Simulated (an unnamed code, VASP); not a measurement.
## Two plane-wave programs on BeCd2O

```
Be Cd O
1.0
     3.09809    0.00000    0.00000
     0.00000    3.09809    0.00000
     0.00000    0.00000   15.73676
Be Cd O
2 4 2
Cartesian
  1.5490 1.5490 0.0000
  0.0000 0.0000 0.0000
  0.0000 1.5490 11.3421
  1.5490 0.0000 4.3946
  1.5490 0.0000 8.9923
  0.0000 1.5490 6.7445
  1.5490 0.0000 15.1337
  0.0000 1.5490 0.6031
```

Alike in both runs: task single point; functional PBE; k mesh 6 × 6 × 1; occupations gaussian, width 0.1 eV; collinear spin.

```csv
,VASP,unnamed code
version,VASP 6.6.1,unnamed code
potentials or method,"VASP PAW PBE potentials, release 64 (Be, Cd, O)","scalar-relativistic, plane waves, PAW"
plane-wave cutoff (eV),600,420
valence electrons in the cell,64,96
```

The unnamed code gave:

| Property | Result |
| --- | --- |
| gap on the k mesh at the Fermi level (eV) | none |
| pressure (GPa) | 0.5 |
| traceless stress, the component that is largest in VASP (GPa) | 2.35 |
| rms of the force components (eV/Å) | 0.122 |
| net moment per atom (μB) | 0.00 |

Question: Estimate VASP's values.

Answer: gap on the k mesh at the Fermi level (eV): none; pressure (GPa): 0.6; traceless stress, the component that is largest in VASP (GPa): 2.22; rms of the force components (eV/Å): 0.126; net moment per atom (μB): 0.00.

Atom by atom the forces differ by 0.005 eV/Å (rms over components). A gap of «none» marks a metal or a gap that the smearing closes. VASP's potentials hold 64 valence electrons a cell and the unnamed code's 96, so a difference there can come from the potentials and not from the codes. The unnamed code's warnings: seeded moment not kept.

The k mesh is coarse, so the values compare programs but aren't converged.

Time and hardware:

- unnamed code: 23 s of wall time on 1 thread of an Intel Xeon at 2.7 GHz, started by `dft run input.yaml --threads 1 --pin off --max-ram 2560MiB --backend cpu --events-out ev --progress --plain --runs-dir out`.

Each time is that of a single run on a host shared with other jobs, which can slow it. A run may also have computed things that aren't shown. The unnamed code was a development build.
